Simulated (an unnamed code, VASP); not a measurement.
**PbF2 in VASP and in the unnamed code**

```xyz
9
Lattice="4.2427 0.0000 0.0000 -2.1214 3.6743 0.0000 0.0000 0.0000 23.6605" Properties=species:S:1:pos:R:3 pbc="T T T"
F     0.0000    0.0000    7.7023
F     0.0000    2.4495    9.3099
F     2.1214    1.2248   10.9119
F     0.0000    0.0000   12.7486
F     0.0000    2.4495   14.3505
F     2.1214    1.2248   15.9582
Pb    2.1214    1.2248    8.4072
Pb    0.0000    2.4495   11.8302
Pb    0.0000    0.0000   15.2532
```

Alike in both runs: task single point; functional PBE; k mesh 9 × 9 × 1; occupations gaussian, width 0.05 eV; non-collinear spin, spin-orbit coupling.

```csv
,VASP,unnamed code
version,VASP 6.6.1,unnamed code
potentials or method,"VASP PAW PBE potentials, release 64 (F, Pb_d), cutoff 520 eV","plane waves, PAW"
valence electrons in the cell,84,84
```

```tsv
	VASP	unnamed code	unnamed code less VASP
rms of the force components (eV/Å)	0.009	0.009	-0.0002
```

The unnamed code's warnings: xc potential rough in thin density.

Cost of the runs:

- unnamed code: 8.3 min of wall time on 2 threads of an Arm Neoverse V2, started by `dft run input.yaml --threads 2 --pin off --max-ram 5632MiB --backend cpu --events-out ev --progress --plain --runs-dir out`.

Each run was timed once on a shared host, so it is rough. A run may also have computed things that aren't shown. The unnamed code was a development build.
